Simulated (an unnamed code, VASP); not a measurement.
Two plane-wave programs on Be3AgRh4

INCAR

```
SYSTEM = Be3AgRh4
PREC     = Accurate       ! precision mode
ENCUT    = 520            ! plane-wave cutoff, eV
EDIFF    = 1E-6           ! SCF threshold, eV
ISMEAR   = 0              ! smearing method
SIGMA    = 0.2            ! smearing width, eV
LREAL    = .FALSE.        ! projectors in reciprocal space
LASPH    = .TRUE.         ! aspherical terms in the spheres
NELM     = 80             ! most SCF steps
ALGO     = Fast           ! electronic algorithm
ISIF     = 2              ! what is computed and relaxed
LWAVE    = .FALSE.        ! write WAVECAR
LCHARG   = .FALSE.        ! write CHGCAR
GGA      = PE             ! functional
NBANDS   = 48             ! bands
```

File KPOINTS:

```
Automatic mesh
0
G
  12 12 2
  0 0 0
```

File POSCAR:

```
Be3AgRh4
1.0
    2.7535852522      0.0000000000      0.0000000000
   -1.3767926261      2.3846747799      0.0000000000
    0.0000000000      0.0000000000     15.1339096399
Be Ag Rh
3 1 4
Direct
    0.6666666667      0.3333333333      0.5000000000
    0.3333333333      0.6666666667      0.2712621071
    0.3333333333      0.6666666667      0.7287378929
    0.6666666667      0.3333333333      0.0000000000
    1.0000000000      1.0000000000      0.1609945485
    0.0000000000      0.0000000000      0.6135986194
    1.0000000000      1.0000000000      0.3864013806
    0.0000000000      0.0000000000      0.8390054515
```

Input for the unnamed code:

```yaml
crystal:
  lattice:
    - [2.7535852522, 0.0, 0.0]
    - [-1.3767926261, 2.3846747799, 0.0]
    - [0.0, 0.0, 15.1339096399]
  atoms:
    - { symbol: Be, position: [0.6666666667, 0.3333333333, 0.5] }
    - { symbol: Be, position: [0.3333333333, 0.6666666667, 0.2712621071] }
    - { symbol: Be, position: [0.3333333333, 0.6666666667, 0.7287378929] }
    - { symbol: Ag, position: [0.6666666667, 0.3333333333, 0.0] }
    - { symbol: Rh, position: [1.0, 1.0, 0.1609945485] }
    - { symbol: Rh, position: [0.0, 0.0, 0.6135986194] }
    - { symbol: Rh, position: [1.0, 1.0, 0.3864013806] }
    - { symbol: Rh, position: [0.0, 0.0, 0.8390054515] }
basis:
  ecutwfc: 420
kpoints:
  mp_grid: { grid: [12, 12, 2] }
hamiltonian:
  xc: pbe
scf:
  occupations: { method: gaussian, width: 0.2 }
  lower_state_search: "off"
output:
  forces: true
  stress: true
  eigenvalues: true
```

Alike in both runs: task single point; functional PBE; k mesh 12 × 12 × 2; occupations gaussian, width 0.2 eV; no spin polarisation.

|  | VASP | unnamed code |
| --- | --- | --- |
| version | VASP 6.6.1 | unnamed code |
| potentials or method | VASP PAW PBE potentials, release 64 (Be, Ag, Rh_pv) | scalar-relativistic, plane waves, PAW |
| plane-wave cutoff (eV) | 520 | 420 |
| valence electrons in the cell | 77 | 93 |

|  | VASP | unnamed code | unnamed code less VASP |
| --- | --- | --- | --- |
| gap on the k mesh at the Fermi level (eV) | none | none | - |
| pressure (GPa) | 0.1 | 0.1 | -0.04 |
| traceless stress, the component that is largest in VASP (GPa) | 0.13 | 0.11 | -0.016 |
| rms of the force components (eV/Å) | 0.005 | 0.006 | +0.0004 |

Atom by atom the forces differ by 0.006 eV/Å (rms over components). A gap of «none» marks a metal or a gap that the smearing closes. The functional is the same, so the differences come from potentials, cutoffs and numerics. VASP's potentials hold 77 valence electrons a cell and the unnamed code's 93, so a difference there can come from the potentials and not from the codes.

How long it took:

- unnamed code: 15 s of wall time on 1 thread of an Intel Xeon Platinum 8488C (Sapphire Rapids), started by `dft run input.yaml --threads 1 --pin off --max-ram 2560MiB --backend cpu --events-out ev --progress --plain --runs-dir out`.

Each run was timed once on a shared host, so it is rough. A time includes anything else that the run computed. The unnamed code was a development build. These times show the scale of the cost.
